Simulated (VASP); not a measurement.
Write the native input for VASP 6.6.1 that does the following.

* Task: single point
* Functional: PBE
* Potentials or basis: VASP PAW PBE potentials, release 64 (Cd, H)
* Cutoff: 500 eV
* k mesh: 6 × 6 × 6
* Occupations: gaussian, width 0.1 eV
* Spin: no spin polarisation
* Dipole correction: no
* Further INCAR settings: ALGO = Normal; EDIFF = 1e-06; NBANDS = 18

The structure of CdH6 lies in POSCAR:

```
CdH6
1.0
    0.0000000000      3.0216488473      3.0216488473
    3.0216488473      0.0000000000      3.0216488473
    3.0216488473      3.0216488473      0.0000000000
Cd H
1 6
Direct
    0.5000000000      0.5000000000      0.5000000000
    0.0883841922      0.4116158078      0.4116158078
    0.4116158078      0.0883841922      0.0883841922
    0.4116158078      0.0883841922      0.4116158078
    0.0883841922      0.4116158078      0.0883841922
    0.4116158078      0.4116158078      0.0883841922
    0.0883841922      0.0883841922      0.4116158078
```

The cell was generated, and may not be a known phase.

These files were run (other wordings do the same):

INCAR

```
PREC = Accurate
ENCUT = 500
EDIFF = 1E-6
ISMEAR = 0
SIGMA = 0.1
LREAL = False
LASPH = True
NELM = 120
ALGO = Normal
ISIF = 2
LWAVE = False
LCHARG = True
GGA = PE
LELF = True
LVHAR = True
NBANDS = 18
GGA_COMPAT = False
```

KPOINTS

```
Automatic mesh
0
Gamma
  6 6 6
```

Potentials or basis: VASP PAW PBE potentials, release 64 (Cd, H).

The run is started by

```bash
$ cat potpaw_PBE.64/Cd/POTCAR potpaw_PBE.64/H/POTCAR > POTCAR
$ mpirun -np 1 vasp_std > vasp.out
```

Results of the run:

```yaml
Pressure: -0.1 GPa
Largest_force: 0.011 eV/Å
Band_gap_on_the_k_mesh: 1.22 eV (least direct gap 1.42 eV)
```

Wall time 14 s on 1 thread of Intel Xeon 8481C, on a shared host, peak memory 0.17 GiB.
